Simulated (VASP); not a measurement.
# PdS2 in VASP: notebook

PdS2 is run at these levels: PBE; tasks: single point.

Program: VASP 6.6.1. These are calculated values, not measurements. Logs are shortened: lines on timing, memory, paths and dates and some standing lists are left out, and cuts for length are marked.

### 1 The cell of the first run

The cell holds a slab with vacuum, 3 atoms: a = 3.513 Å, b = 3.513 Å, c = 29.741 Å, α = 90.00°, β = 90.00°, γ = 120.00°.

### 2 Single point, PBE, non-collinear spin, zero start, spin-orbit coupling

Input file INCAR:

```
PREC = Accurate
ENCUT = 400
EDIFF = 1E-6
ISMEAR = 0
SIGMA = 0.01
LREAL = F
LASPH = T
NELM = 200
ALGO = Normal
ISIF = 2
LWAVE = F
LCHARG = F
MAGMOM = 0 0 0 0 0 0 0 0 0
LORBIT = 11
LSORBIT = T
GGA_COMPAT = F
LORBMOM = T
LMAXMIX = 4
LDIPOL = T
IDIPOL = 3
DIPOL = 0.5 0.5 0.303
GGA = PE
NBANDS = 35
NELMDL = -8
```

Input file KPOINTS:

```
Automatic mesh
0
Gamma
  6 6 1
```

Input file POSCAR:

```
PdS2
1.0
    3.5132946947      0.0000000000      0.0000000000
   -1.7566473474      3.0426024566      0.0000000000
    0.0000000000      0.0000000000     29.7412674448
Pd S
1 2
Direct
    0.0000000000      0.0000000000      0.3026098339
    0.3333333333      0.6666666667      0.3448169136
    0.6666666667      0.3333333333      0.2604027541
```

Potentials or basis: VASP PAW PBE potentials, release 64 (Pd, S).

The run is started by

```console
> cat potpaw_PBE.64/Pd/POTCAR potpaw_PBE.64/S/POTCAR > POTCAR
> mpirun -np 1 vasp_ncl > vasp.out
```

OUTCAR:

```text
PREC = Accurate
   ENCUT = 400
   EDIFF = 1E-6
   ISMEAR = 0
   LREAL = F
   LASPH = T
   NELM = 200
   ISIF = 2
   LORBIT = 11
   LSORBIT = T
   GGA = PE
   NELMDL = -8

 ion  position               nearest neighbor table
   1  0.000  0.000  0.303-   2 2.39   2 2.39   2 2.39   3 2.39   3 2.39   3 2.39
   2  0.333  0.667  0.345-   1 2.39   1 2.39   1 2.39
   3  0.667  0.333  0.260-   1 2.39   1 2.39   1 2.39

  LATTYP: Found a hexagonal cell.
 ALAT       =     3.5132946947
 C/A-ratio  =     8.4653494880

  Lattice vectors:

 A1 = (   3.5132946947,   0.0000000000,   0.0000000000)
 A2 = (  -1.7566473474,   3.0426024566,   0.0000000000)
 A3 = (   0.0000000000,   0.0000000000,  29.7412674448)

Analysis of symmetry for initial positions (statically):
=====================================================================
 Subroutine PRICEL returns:
 Original cell was already a primitive cell.

 Routine SETGRP: Setting up the symmetry group for a
 hexagonal supercell.

 Subroutine GETGRP returns: Found 12 space group operations
 (whereof  6 operations were pure point group operations)
 out of a pool of 24 trial point group operations.

The static configuration has the point symmetry C_3v.
 The point group associated with its full space group is D_3d.

Analysis of symmetry for dynamics (positions and initial velocities):
=====================================================================
 Subroutine PRICEL returns:
 Original cell was already a primitive cell.

 Routine SETGRP: Setting up the symmetry group for a
 hexagonal supercell.

 Subroutine GETGRP returns: Found 12 space group operations
 (whereof  6 operations were pure point group operations)
 out of a pool of 24 trial point group operations.

The dynamic configuration has the point symmetry C_3v.
 The point group associated with its full space group is D_3d.

Analysis of structural, dynamic, and magnetic symmetry:
=====================================================================
 Subroutine PRICEL returns:
 Original cell was already a primitive cell.

 Routine SETGRP: Setting up the symmetry group for a
 hexagonal supercell.

 Subroutine GETGRP returns: Found 12 space group operations
 (whereof  6 operations were pure point group operations)
 out of a pool of 24 trial point group operations.

The overall configuration has the point symmetry C_3v.
 The point group associated with its full space group is D_3d.

 Subroutine INISYM returns: Found 12 space group operations
 (whereof  6 operations are pure point group operations),
 and found     1 'primitive' translations

----------------------------------------------------------------------------------------

                                     Primitive cell

  volume of cell :     317.9210

  direct lattice vectors                    reciprocal lattice vectors
     3.513294695  0.000000000  0.000000000     0.284633111  0.164333003  0.000000000
    -1.756647347  3.042602457  0.000000000     0.000000000  0.328666007  0.000000000
     0.000000000  0.000000000 29.741267445     0.000000000  0.000000000  0.033623315

  length of vectors
     3.513294695  3.513294695 29.741267445     0.328666007  0.328666007  0.033623315

  position of ions in fractional coordinates (direct lattice)
     0.000000000  0.000000000  0.302609834
     0.333333333  0.666666667  0.344816914
     0.666666667  0.333333333  0.260402754

  ion indices of the primitive-cell ions
   primitive index   ion index
                 1           1
                 2           2
                 3           3

----------------------------------------------------------------------------------------

 KPOINTS: Automatic mesh
[... 91 lines left out ...]

 dipolmoment           0.000000      0.000000     -0.000004 electrons x Angstroem

 number of electron      21.9999997 magnetization      -0.0000000      0.0000000     -0.0000000

 dipolmoment           0.000000      0.000000      0.000004 electrons x Angstroem

 Free energy of the ion-electron system (eV)
  ---------------------------------------------------
  ext. energy  EPLUGINS =         0.00000000
  ---------------------------------------------------
  free energy    TOTEN  =       -14.02074536 eV

  energy without entropy =      -14.02074536  energy(sigma->0) =      -14.02074536

 E-fermi :  -4.1296     XC(G=0):  -2.2352

 val. band max:       -4.1892036442   @ k =   0.0000   0.0000   0.0000
 cond. band min:      -2.7547097033   @ k =   0.1667   0.0000   0.0000
 fundamental gap:      1.4344939409
 Fermi energy:        -4.1295667099

 k-point     1 :       0.0000    0.0000    0.0000
  band No.  band energies     occupation
      1     -17.8092      1.00000
      2     -17.8092      1.00000
      3     -16.0222      1.00000
      4     -16.0222      1.00000
      5      -9.5059      1.00000
      6      -9.5059      1.00000
[... 248 lines left out ...]
     33       5.3741      0.00000
     34       5.3741      0.00000
 [bands above 34 left out]

------------------------ aborting loop because EDIFF is reached ----------------------------------------

 vacuum level on the upper side and lower side of the slab       (xc-potential included)         0.001         0.001

  FORCE on cell =-STRESS in cart. coord.  units (eV):
  Direction    XX          YY          ZZ          XY          YZ          ZX
  --------------------------------------------------------------------------------------
  -------------------------------------------------------------------------------------
  Total        0.6851317      0.6851317      0.0798944     -0.0000000      0.0000000      0.0000000
  in kB        3.4527522      3.4527522      0.4026316     -0.0000000      0.0000000      0.0000000
  external PRESSURE =       2.4360453 kB  Pullay stress =       0.0000000 kB

 VOLUME and BASIS-vectors are now :
 -----------------------------------------------------------------------------
  energy-cutoff  :      400.00
  volume of cell :      317.92
      direct lattice vectors                 reciprocal lattice vectors
     3.513294695  0.000000000  0.000000000     0.284633111  0.164333003  0.000000000
    -1.756647347  3.042602457  0.000000000     0.000000000  0.328666007  0.000000000
     0.000000000  0.000000000 29.741267445     0.000000000  0.000000000  0.033623315

 POSITION                                       TOTAL-FORCE (eV/Angst)
 -----------------------------------------------------------------------------------
      0.00000      0.00000      9.00000         0.000000      0.000000     -0.000000
     -0.00000      2.02840     10.25529        -0.000000      0.000000      0.056085
      1.75665      1.01420      7.74471         0.000000     -0.000000     -0.056085
 -----------------------------------------------------------------------------------
    total drift:                                0.000000     -0.000000      0.000011

  FREE ENERGIE OF THE ION-ELECTRON SYSTEM (eV)
  ---------------------------------------------------
  free  energy   TOTEN  =       -14.0207453582 eV

  energy  without entropy=      -14.0207453582  energy(sigma->0) =      -14.02074536

 vacuum level on the upper side and lower side of the slab         2.041         2.040

 orbital moment (x)

 # of ion     p       d       tot
 ----------------------------------------
  1         0.000   0.000   0.000
  2         0.000   0.000   0.000
  3         0.000   0.000   0.000
 ----------------------------------------
            0.000   0.000   0.000

 orbital moment (y)

 # of ion     p       d       tot
 ----------------------------------------
  1        -0.000  -0.000  -0.000
  2        -0.000   0.000  -0.000
  3        -0.000   0.000  -0.000
 ----------------------------------------
           -0.000  -0.000  -0.000

 orbital moment (z)

 # of ion     p       d       tot
 ----------------------------------------
  1         0.000   0.000   0.000
  2         0.000   0.000   0.000
  3         0.000   0.000   0.000
 ----------------------------------------
            0.000   0.000   0.000

 Spin-Orbit-Coupling matrix elements

 Ion:    1  E_soc:     -0.0822164
 l=   1
     0.0000000    -0.0027762    -0.0028985
    -0.0027762     0.0000000    -0.0027762
    -0.0028985    -0.0027762     0.0000000
 l=   2
     0.0000000    -0.0024445     0.0000000    -0.0024445    -0.0081079
    -0.0024445     0.0000000    -0.0058603    -0.0030507    -0.0024445
     0.0000000    -0.0058603     0.0000000    -0.0058603     0.0000000
    -0.0024445    -0.0030507    -0.0058603     0.0000000    -0.0024445
    -0.0081079    -0.0024445     0.0000000    -0.0024445     0.0000000
 l=   3
     0.0000000     0.0000000     0.0000000     0.0000000     0.0000000     0.0000000     0.0000000
     0.0000000     0.0000000     0.0000000     0.0000000     0.0000000     0.0000000     0.0000000
     0.0000000     0.0000000     0.0000000     0.0000000     0.0000000     0.0000000     0.0000000
     0.0000000     0.0000000     0.0000000     0.0000000     0.0000000     0.0000000     0.0000000
[... 29 lines left out ...]
 l=   2
     0.0000000     0.0000000     0.0000000     0.0000000     0.0000000
     0.0000000     0.0000000     0.0000000     0.0000000     0.0000000
     0.0000000     0.0000000     0.0000000     0.0000000     0.0000000
     0.0000000     0.0000000     0.0000000     0.0000000     0.0000000
     0.0000000     0.0000000     0.0000000     0.0000000     0.0000000
 l=   3
     0.0000000     0.0000000     0.0000000     0.0000000     0.0000000     0.0000000     0.0000000
     0.0000000     0.0000000     0.0000000     0.0000000     0.0000000     0.0000000     0.0000000
     0.0000000     0.0000000     0.0000000     0.0000000     0.0000000     0.0000000     0.0000000
     0.0000000     0.0000000     0.0000000     0.0000000     0.0000000     0.0000000     0.0000000
     0.0000000     0.0000000     0.0000000     0.0000000     0.0000000     0.0000000     0.0000000
     0.0000000     0.0000000     0.0000000     0.0000000     0.0000000     0.0000000     0.0000000
     0.0000000     0.0000000     0.0000000     0.0000000     0.0000000     0.0000000     0.0000000

 total charge

# of ion       s       p       d       tot
------------------------------------------
    1        0.527   0.754   8.340   9.621
    2        1.367   2.262   0.000   3.629
    3        1.367   2.262   0.000   3.629
--------------------------------------------------
tot          3.261   5.278   8.340  16.879

 magnetization (x)

# of ion       s       p       d       tot
------------------------------------------
    1       -0.000   0.000   0.000   0.000
    2        0.000   0.000   0.000   0.000
    3        0.000   0.000   0.000   0.000
--------------------------------------------------
tot          0.000   0.000   0.000   0.000

 magnetization (y)

# of ion       s       p       d       tot
------------------------------------------
    1        0.000   0.000   0.000   0.000
    2        0.000  -0.000   0.000  -0.000
    3        0.000  -0.000   0.000  -0.000
--------------------------------------------------
tot          0.000  -0.000   0.000  -0.000

 magnetization (z)

# of ion       s       p       d       tot
------------------------------------------
    1        0.000   0.000  -0.000   0.000
    2        0.000   0.000   0.000   0.000
    3       -0.000   0.000   0.000   0.000
--------------------------------------------------
tot          0.000   0.000  -0.000   0.000
```

It took 5.3 min on 1 thread of Intel Xeon 6975P-C, shared host; peak memory 0.81 GiB.

Results:

| Item | Value |
| --- | --- |
| Free energy | -14.0207 eV |
| Largest force | 0.056 eV/Å |
| Net moment | 0.00 μB per cell |
| Valence electrons inside the program's atomic spheres | Pd 9.62; S 3.63 |

Forces in eV/Å, atoms in the order of the input:
```
Pd   0.000  0.000  0.000
S    0.000  0.000  0.056
S    0.000  0.000 -0.056
```

Moments on the atoms (μB; x, y, z):
```
Pd  0.00 0.00 0.00
S   0.00 0.00 0.00
S   0.00 0.00 0.00
```

### 3 Single point, PBE, non-collinear spin, zero start, spin-orbit coupling

Input file INCAR:

```
SYSTEM = PdS2
PREC = Accurate
ENCUT = 400
EDIFF = 1E-6
ISMEAR = 0
SIGMA = 0.01
LREAL = .False.
LASPH = .True.
NELM = 200
ALGO = Normal
ISIF = 2
LWAVE = .False.
LCHARG = .True.
MAGMOM = 0 0 0 0 0 0 0 0 0
LORBIT = 11
LSORBIT = .True.
GGA_COMPAT = .False.
LORBMOM = .True.
LMAXMIX = 4
LDIPOL = .True.
IDIPOL = 3
DIPOL = 0.5 0.5 0.303
GGA = PE
LVHAR = .True.
LVACPOTAV = .True.
NBANDS = 35
NELMDL = -8
```

Input file KPOINTS:

```
regular mesh
0
Gamma
  6 6 1
  0 0 0
```

POSCAR is that of step 2.

Potentials or basis: VASP PAW PBE potentials, release 64 (Pd, S).

The run is started by

```console
> cat potpaw_PBE.64/Pd/POTCAR potpaw_PBE.64/S/POTCAR > POTCAR
> mpirun -np 1 vasp_ncl > vasp.out
```

Wall time 5.4 min (1 thread of Intel Xeon 6975P-C, shared host); peak memory 0.81 GiB.

It converged, with:

| Quantity | Value |
| --- | --- |
| Free energy | -14.0207 eV |
| Largest force | 0.056 eV/Å |
| Net moment | 0.00 μB per cell |
| Valence electrons inside the program's atomic spheres | Pd 9.62; S 3.63 |

Forces on the atoms (eV/Å):
```
Pd   0.000  0.000  0.000
S    0.000  0.000  0.056
S    0.000  0.000 -0.056
```

Moments on the atoms (μB; x, y, z):
```
Pd  0.00 0.00 0.00
S   0.00 0.00 0.00
S   0.00 0.00 0.00
```
